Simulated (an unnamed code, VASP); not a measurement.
**Two plane-wave programs on BAs**

```
CELL_PARAMETERS angstrom
0.00000 2.38850 2.38850
2.38850 0.00000 2.38850
2.38850 2.38850 0.00000
ATOMIC_POSITIONS crystal
B 0.97858 0.99530 0.98370
As 0.22514 0.24737 0.23639
```

Alike in both runs: task single point; functional PBE; k mesh 5 × 5 × 5; occupations fermi-dirac, width 0.1 eV; no spin polarisation.

|  | VASP | unnamed code |
| --- | --- | --- |
| version | VASP 6.6.1 | unnamed code |
| potentials or method | VASP PAW PBE potentials, release 64 (B, As), cutoff 500 eV | plane waves, PAW |
| valence electrons in the cell | 8 | 18 |

The unnamed code gave:

```
rms of the force components (eV/Å) : 0.116
```

Task: What did VASP give for the same quantities?

Result: rms of the force components (eV/Å): 0.117.

Atom by atom the forces differ by 0.002 eV/Å (rms over components). VASP's potentials hold 8 valence electrons a cell and the unnamed code's 18, so a difference there can come from the potentials and not from the codes.

The k mesh is coarse, so the values compare programs but aren't converged.
